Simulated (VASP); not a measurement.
# Rh (P6_3/mmc) in VASP: a series of runs

Runs on Rh. Level: r2SCAN. Tasks: single point.

All numbers are computed with VASP 6.6.1; they aren't measurements. Logs are shortened: lines on timing, memory, paths and dates and some standing lists are left out, and cuts for length are marked.

## (1) The cell of the first run

Symmetry: P6_3/mmc, No. 194, hexagonal system. The conventional cell has a = 2.623 Å, b = 2.623 Å, c = 8.572 Å, α = 90.00°, β = 90.00°, γ = 120.00°. Rh (site symmetry -3m) has 12 Rh at 2.62 Å within 3.5 Å. Within 3.5 Å of Rh (site symmetry -6m2) lie 12 Rh at 2.62 Å.

This isn't the form of Rh at room conditions, which is fcc.

## (2) Single point, r2SCAN

POSCAR

```
Rh
1.0
    2.6226903555      0.0000000000      0.0000000000
   -1.3113451777      2.2713211311      0.0000000000
    0.0000000000      0.0000000000      8.5723782148
Rh
4
Direct
    0.0000000000      0.0000000000      0.0000000000
    0.3333333333      0.6666666667      0.2500000000
    0.0000000000      0.0000000000      0.5000000000
    0.6666666667      0.3333333333      0.7500000000
```

INCAR.step1

```
PREC = Accurate
ENCUT = 680
ISMEAR = 1
SIGMA = 0.1
LREAL = F
LASPH = T
NELM = 120
NBANDS = 42
GGA = PE
ALGO = Normal
EDIFF = 1E-5
LWAVE = T
LCHARG = F
GGA_COMPAT = F
```

INCAR.step2

```
PREC = Accurate
ENCUT = 680
EDIFF = 1E-6
ISMEAR = 1
SIGMA = 0.1
LREAL = F
LASPH = T
NELM = 120
ALGO = Normal
ISIF = 2
LWAVE = F
LCHARG = F
METAGGA = R2SCAN
LMIXTAU = T
NBANDS = 42
ISTART = 1
GGA_COMPAT = F
```

KPOINTS

```
regular mesh
0
Gamma
  10 10 3
```

Potentials or basis: VASP PAW PBE potentials, release 64 (Rh_sv_GW).

On the command line:

```
$ cat potpaw_PBE.64/Rh_sv_GW/POTCAR > POTCAR
$ cp INCAR.step1 INCAR
$ mpirun -np 1 vasp_std > vasp.out
$ cp INCAR.step2 INCAR
$ mpirun -np 1 vasp_std > vasp.out
```

OUTCAR:

```text
PREC = Accurate
   ENCUT = 680
   EDIFF = 1E-6
   ISMEAR = 1
   LREAL = F
   LASPH = T
   NELM = 120
   ISIF = 2
   METAGGA = R2SCAN
   ISTART = 1

 ion  position               nearest neighbor table
   1  0.000  0.000  0.000-   2 2.62   4 2.62   4 2.62   2 2.62   4 2.62   2 2.62
   2  0.333  0.667  0.250-   1 2.62   3 2.62   1 2.62   3 2.62   1 2.62   3 2.62
   3  0.000  0.000  0.500-   2 2.62   4 2.62   4 2.62   2 2.62   4 2.62   2 2.62
   4  0.667  0.333  0.750-   1 2.62   3 2.62   1 2.62   3 2.62   1 2.62   3 2.62

  LATTYP: Found a hexagonal cell.
 ALAT       =     2.6226903555
 C/A-ratio  =     3.2685437672

  Lattice vectors:

 A1 = (   2.6226903555,   0.0000000000,   0.0000000000)
 A2 = (  -1.3113451777,   2.2713211311,   0.0000000000)
 A3 = (   0.0000000000,   0.0000000000,   8.5723782148)

Analysis of symmetry for initial positions (statically):
=====================================================================
 Subroutine PRICEL returns:
 Original cell was already a primitive cell.

 Routine SETGRP: Setting up the symmetry group for a
 hexagonal supercell.

 Subroutine GETGRP returns: Found 24 space group operations
 (whereof 12 operations were pure point group operations)
 out of a pool of 24 trial point group operations.

The static configuration has the point symmetry D_3d.
 The point group associated with its full space group is D_6h.

Analysis of symmetry for dynamics (positions and initial velocities):
=====================================================================
 Subroutine PRICEL returns:
 Original cell was already a primitive cell.

 Routine SETGRP: Setting up the symmetry group for a
 hexagonal supercell.

 Subroutine GETGRP returns: Found 24 space group operations
 (whereof 12 operations were pure point group operations)
 out of a pool of 24 trial point group operations.

The dynamic configuration has the point symmetry D_3d.
 The point group associated with its full space group is D_6h.

 Subroutine INISYM returns: Found 24 space group operations
 (whereof 12 operations are pure point group operations),
 and found     1 'primitive' translations

----------------------------------------------------------------------------------------

                                     Primitive cell

  volume of cell :      51.0654

  direct lattice vectors                    reciprocal lattice vectors
     2.622690356  0.000000000  0.000000000     0.381287863  0.220136199  0.000000000
    -1.311345178  2.271321131  0.000000000     0.000000000  0.440272398  0.000000000
     0.000000000  0.000000000  8.572378215     0.000000000  0.000000000  0.116653742

  length of vectors
     2.622690356  2.622694389  8.572378215     0.440273075  0.440272398  0.116653742

  position of ions in fractional coordinates (direct lattice)
     0.000000000  0.000000000  0.000000000
     0.333333333  0.666666667  0.250000000
     0.000000000  0.000000000  0.500000000
     0.666666667  0.333333333  0.750000000

  ion indices of the primitive-cell ions
   primitive index   ion index
                 1           1
                 2           2
                 3           3
                 4           4

----------------------------------------------------------------------------------------

 KPOINTS: regular mesh

Automatic generation of k-mesh.
 Grid dimensions read from file:
 generate k-points for:   10   10    3

 Generating k-lattice:

  Cartesian coordinates                     Fractional coordinates (reciprocal lattice)
     0.038128786  0.022013620  0.000000000     0.100000000  0.000000000  0.000000000
     0.000000000  0.044027240  0.000000000     0.000000000  0.100000000  0.000000000
     0.000000000  0.000000000  0.038884581     0.000000000  0.000000000  0.333333333

  Length of vectors
     0.044027307  0.044027240  0.038884581

  Shift w.r.t. Gamma in fractional coordinates (k-lattice)
     0.000000000  0.000000000  0.000000000

 Subroutine IBZKPT returns following result:
 ===========================================

 Found     28 irreducible k-points:

 Following reciprocal coordinates:
            Coordinates               Weight
  0.000000  0.000000  0.000000      1.000000
  0.100000  0.000000  0.000000      6.000000
  0.200000  0.000000  0.000000      6.000000
  0.300000 -0.000000  0.000000      6.000000
  0.400000  0.000000  0.000000      6.000000
  0.500000  0.000000  0.000000      3.000000
[... 16 lines left out ...]
  0.300000  0.100000  0.333333     24.000000
  0.400000  0.100000  0.333333     24.000000
 [... further k-points ...]
   k-points           NKPTS =     28   k-points in BZ     NKDIM =     28   number of bands    NBANDS=     42
   number of dos      NEDOS =    301   number of ions     NIONS =      4
   total plane-waves  NPLWV =  46080
   dimension x,y,z NGX =    24 NGY =   24 NGZ =   80
   dimension x,y,z NGXF=    48 NGYF=   48 NGZF=  160
   ions per type =               4
   NGX,Y,Z   is equivalent  to a cutoff of  15.21, 15.21, 15.51 a.u.
   NGXF,Y,Z  is equivalent  to a cutoff of  30.43, 30.43, 31.03 a.u.
 SYSTEM =  unknown system
   PREC   = accura    normal or accurate (medium, high low for compatibility)
   ISTART =      1    job   : 0-new  1-cont  2-samecut
   ICHARG =      0    charge: 1-file 2-atom 10-const
   ISPIN  =      1    spin polarized calculation?
   LNONCOLLINEAR =      F non collinear calculations
   LSORBIT =      F    spin-orbit coupling
   LASPH  =      T    aspherical Exc in radial PAW
   ENCUT  =  680.0 eV  49.98 Ry    7.07 a.u.   5.58  5.58 18.23*2*pi/ulx,y,z
   NELM   =    120;   NELMIN=  2; NELMDL=  0     # of ELM steps
   EDIFF  = 0.1E-05   stopping-criterion for ELM
   LREAL  =      F    real-space projection
   EDIFFG = 0.1E-04   stopping-criterion for IOM
   NSW    =      0    number of steps for IOM
   IBRION =     -1    ionic relax: 0-MD 1-quasi-New 2-CG
   NFREE  =      0    steps in history (QN), initial steepest desc. (CG)
   ISIF   =      2    stress and relaxation
   ISYM   =      2    0-nonsym 1-usesym 2-fastsym
   POTIM  = 0.5000    time-step for ionic-motion
   TEBEG  =    0.0;   TEEND  =   0.0 temperature during run
   PSTRESS=    0.0 pullay stress
   NELECT =      68.0000    total number of electrons
   NUPDOWN=      -1.0000    fix difference up-down
   EMIN   =  10.00;   EMAX   =-10.00  energy-range for DOS
   EFERMI =   0.00;   METHOD = LEGACY
   ISMEAR =     1;   SIGMA  =   0.10  broadening in eV -4-tet -1-fermi 0-gaus
   EFERMI_NEDOS =   21; number of points for ismear=-14 and -15
   IALGO  =     38    algorithm
   IMIX   =      4    mixing-type and parameters
     AMIX     =   0.40;   BMIX     =  1.00
     AMIX_MAG =   1.60;   BMIX_MAG =  1.00
  volume/ion in A,a.u.               =      12.77        86.15
  Fermi-wavevector in a.u.,A,eV,Ry     =   1.801090  3.403567 44.136300  3.243927
  Thomas-Fermi vector in A             =   2.861684
   LORBIT       =      0    0 simple, 1 ext, 2 COOP (PROOUT), +10 PAW based schemes
   METAGGA = R2SCAN    functional components
   LHFCALC =     F    Hartree Fock is set to
   AEXX    =    0.0000 exact exchange contribution
   IVDW    =     0    specifies the selected vdW correction
   LEPSILON=     F    determine dielectric tensor
   LRPA    =     F    only Hartree local field effects (RPA)
 non-spin polarized calculation
 Methfessel and Paxton  Order N= 1 SIGMA  =   0.10
  energy-cutoff  :      680.00
  volume of cell :       51.07
 maximum number of plane-waves:      2089
 NGX is ok and might be reduce to    24

 number of electron      68.0000012 magnetization

 Free energy of the ion-electron system (eV)
  ---------------------------------------------------
  ext. energy  EPLUGINS =         0.00000000
  ---------------------------------------------------
  free energy    TOTEN  =       -92.80366805 eV

  energy without entropy =      -92.80204979  energy(sigma->0) =      -92.80312863

 E-fermi :  12.0606     XC(G=0): -15.8391

 val. band max:       12.0564824001   @ k =   0.4000   0.0000   0.3333
 cond. band min:      12.0951644133   @ k =   0.2000   0.1000   0.3333
 fundamental gap:      0.0386820132
 Fermi energy:        12.0606005854

 k-point     1 :       0.0000    0.0000    0.0000
  band No.  band energies     occupation
      1     -69.4130      2.00000
      2     -69.3458      2.00000
      3     -69.3088      2.00000
      4     -69.2405      2.00000
      5     -36.9170      2.00000
      6     -36.4375      2.00000
[... 34 lines left out ...]
     41      21.8887      0.00000
     42      27.1770      0.00000

 k-point     2 :       0.1000    0.0000    0.0000
  band No.  band energies     occupation
      1     -69.3988      2.00000
      2     -69.3351      2.00000
      3     -69.2981      2.00000
      4     -69.2334      2.00000
      5     -36.8855      2.00000
      6     -36.4458      2.00000
[... 34 lines left out ...]
     41      21.8099      0.00000
     42      27.6816      0.00000

 k-point     3 :       0.2000    0.0000    0.0000
  band No.  band energies     occupation
      1     -69.3607      2.00000
      2     -69.3070      2.00000
      3     -69.2700      2.00000
      4     -69.2156      2.00000
      5     -36.7986      2.00000
      6     -36.5031      2.00000
[... 34 lines left out ...]
     41      21.6382      0.00000
     42      28.2461      0.00000

 k-point     4 :       0.3000   -0.0000    0.0000
  band No.  band energies     occupation
      1     -69.3109      2.00000
      2     -69.2720      2.00000
      3     -69.2351      2.00000
      4     -69.1959      2.00000
      5     -36.7096      2.00000
      6     -36.6842      2.00000
[... 844 lines left out ...]
     41      23.7422      0.00000
     42      26.6736      0.00000

 k-point    23 :       0.3000    0.1000    0.3333
  band No.  band energies     occupation
      1     -69.2756      2.00000
      2     -69.2624      2.00000
      3     -69.2055      2.00000
      4     -69.1921      2.00000
      5     -36.7647      2.00000
      6     -36.7088      2.00000
[... 34 lines left out ...]
     41      23.8924      0.00000
     42      24.1329      0.00000

 k-point    24 :       0.4000    0.1000    0.3333
  band No.  band energies     occupation
      1     -69.2446      2.00000
      2     -69.2374      2.00000
      3     -69.1912      2.00000
      4     -69.1840      2.00000
      5     -36.8625      2.00000
      6     -36.8218      2.00000
[... 34 lines left out ...]
     41      22.4854      0.00000
     42      22.5204      0.00000

 [... further k-points ...]
[... 5 lines left out ...]
  --------------------------------------------------------------------------------------
  -------------------------------------------------------------------------------------
  Total        7.7906607      7.7906926      8.0602403      0.0000000      0.0000000     -0.0000000
  in kB      244.4319574    244.4329598    252.8900185      0.0000000      0.0000000     -0.0000000
  external PRESSURE =     247.2516452 kB  Pullay stress =       0.0000000 kB

 VOLUME and BASIS-vectors are now :
 -----------------------------------------------------------------------------
  energy-cutoff  :      680.00
  volume of cell :       51.07
      direct lattice vectors                 reciprocal lattice vectors
     2.622690356  0.000000000  0.000000000     0.381287863  0.220136199  0.000000000
    -1.311345178  2.271321131  0.000000000     0.000000000  0.440272398  0.000000000
     0.000000000  0.000000000  8.572378215     0.000000000  0.000000000  0.116653742

 POSITION                                       TOTAL-FORCE (eV/Angst)
 -----------------------------------------------------------------------------------
      0.00000      0.00000      0.00000         0.000000      0.000000      0.000000
     -0.00000      1.51421      2.14309        -0.000000      0.000000     -0.000000
      0.00000      0.00000      4.28619         0.000000      0.000000      0.000000
      1.31135      0.75711      6.42928         0.000000     -0.000000      0.000000
 -----------------------------------------------------------------------------------
    total drift:                               -0.000000      0.000000     -0.000000

  FREE ENERGIE OF THE ION-ELECTRON SYSTEM (eV)
  ---------------------------------------------------
  free  energy   TOTEN  =       -92.8036680478 eV

  energy  without entropy=      -92.8020497927  energy(sigma->0) =      -92.80312863
```

Run time: 6.4 min. Hardware: 1 thread of Intel Xeon Platinum 8259CL at 2.50GHz (Skylake/Cascade Lake), shared host; peak memory 0.26 GiB.

What came out:

```yaml
Free_energy: -92.8037 eV
Pressure: 24.7 GPa
Band_gap_on_the_k_mesh: zero (bands 34 and 35 overlap by 2.20 eV)
```

Levels at points of the mesh, in eV from the Fermi level:
```tsv
k point	band 29	band 30	band 31	band 32	band 33	band 34	band 35	band 36	band 37	band 38
(0.00, 0.00, 0.00)	-3.23	-3.07	-3.07	-1.73	-1.73	-1.05	-1.05	-0.44	-0.44	0.47
(0.50, 0.00, 0.00)	-1.86	0.58	0.62	0.68	0.75	0.95	0.97	1.02	1.37	2.52
```

Caveat: the cell stands under pressure; the PAW data sets were made with another functional, which shifts forces and pressure a little.

## (3) Single point, r2SCAN

This run uses another cell than the first one, of 13.80 Å³/atom.

POSCAR

```
Rh
1.0
    2.6917400000      0.0000000000      0.0000000000
   -1.3458700000      2.3311200000      0.0000000000
    0.0000000000      0.0000000000      8.7980700000
Rh
4
Direct
    0.0000000000      0.0000000000      0.0000000000
    0.3333333333      0.6666666667      0.2500000000
    0.0000000000      0.0000000000      0.5000000000
    0.6666666667      0.3333333333      0.7500000000
```

INCAR.step1

```
ALGO = Normal
EDIFF = 1E-5
ENCUT = 680
GGA = PE
GGA_COMPAT = False
ISMEAR = 1
LASPH = True
LCHARG = False
LREAL = False
LWAVE = True
NBANDS = 42
NELM = 120
PREC = Accurate
SIGMA = 0.1
```

INCAR.step2

```
ALGO = Normal
EDIFF = 1E-6
ENCUT = 680
GGA_COMPAT = False
ISIF = 2
ISMEAR = 1
ISTART = 1
LASPH = True
LCHARG = False
LMIXTAU = True
LREAL = False
LWAVE = False
METAGGA = R2SCAN
NBANDS = 42
NELM = 120
PREC = Accurate
SIGMA = 0.1
```

KPOINTS

```
k-points
0
Gamma
  10 10 3
```

Potentials or basis: VASP PAW PBE potentials, release 64 (Rh_sv_GW).

On the command line:

```
$ cat potpaw_PBE.64/Rh_sv_GW/POTCAR > POTCAR
$ cp INCAR.step1 INCAR
$ mpirun -np 1 vasp_std > vasp.out
$ cp INCAR.step2 INCAR
$ mpirun -np 1 vasp_std > vasp.out
```

Run time: 7 min. Hardware: 1 thread of AMD EPYC 7R13 (Zen 3), shared host; peak memory 0.24 GiB.

The run converged. Its results:

- Free energy: -93.0813 eV
- Pressure: -1.4 GPa
- Band gap on the k mesh: zero (bands 34 and 35 overlap by 1.93 eV)

Stress tensor (GPa, compression positive):
```
-1.69  0.00  0.00
 0.00 -1.69  0.00
 0.00  0.00 -0.82
```

Levels at points of the mesh, in eV from the Fermi level:
```
           k point  band 31  band 32  band 33  band 34  band 35  band 36
(0.00, 0.00, 0.00)    -2.72    -1.54    -1.54    -0.92    -0.92    -0.39
(0.50, 0.00, 0.00)     0.54     0.59     0.65     0.83     0.85     0.89
```

Caveat: the PAW data sets were made with another functional, which shifts forces and pressure a little.

The gap in the log of VASP goes by the Fermi energy; the results here count the filled bands.